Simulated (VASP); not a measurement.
Wanted: the native input for a VASP 6.6.1 run.

| Quantity | Value |
| --- | --- |
| Task | single point |
| Functional | PBE |
| Potentials or basis | VASP PAW PBE potentials, release 64 (Ga_d, Pd, S) |
| Cutoff | 500 eV |
| k mesh | 4 × 4 × 2 |
| Occupations | gaussian, width 0.15 eV |
| Spin | no spin polarisation |
| Dipole correction | no |
| Further INCAR settings | ALGO = Normal; EDIFF = 1e-06; NBANDS = 32 |

The structure of Ga2PdS2 lies in POSCAR:

```
Ga2PdS2
1.0
    3.5975271651      0.0000000000      0.0000000000
   -1.7987635825      3.1155499158      0.0000000000
    0.0000000000      0.0000000000      8.2388663548
Ga Pd S
2 1 2
Direct
    0.3333333333      0.6666666667      0.6414383339
    0.6666666667      0.3333333333      0.3585616661
    0.0000000000      0.0000000000      0.0000000000
    0.6666666667      0.3333333333      0.8179558663
    0.3333333333      0.6666666667      0.1820441337
```

One way to write it, as run:

INCAR

```
SYSTEM = Ga2PdS2
PREC = Accurate
ENCUT = 500
EDIFF = 1E-6
ISMEAR = 0
SIGMA = 0.15
LREAL = .FALSE.
LASPH = .TRUE.
NELM = 120
ALGO = Normal
ISIF = 2
LWAVE = .FALSE.
LCHARG = .TRUE.
GGA = PE
LELF = .TRUE.
LVHAR = .TRUE.
NBANDS = 32
GGA_COMPAT = .FALSE.
```

KPOINTS

```
Automatic mesh
0
G
  4 4 2
  0 0 0
```

Potentials or basis: VASP PAW PBE potentials, release 64 (Ga_d, Pd, S).

Launch:

```sh
$ cat potpaw_PBE.64/Ga_d/POTCAR potpaw_PBE.64/Pd/POTCAR potpaw_PBE.64/S/POTCAR > POTCAR
$ mpirun -np 1 vasp_std > vasp.out
```

It gave:

```json
{"Pressure": "0.3 GPa", "Largest force": "0.060 eV/Å", "Band gap on the k mesh": "zero (bands 24 and 25 overlap by 0.52 eV)"}
```

Caveat: the k points lie up to 0.50 Å⁻¹ apart, too coarse for converged energies and pressures of a metal.

It took 29 s on 1 thread of Intel(R) Xeon(R) Processor (Emerald Rapids), with other jobs on the host, peak memory 0.21 GiB.
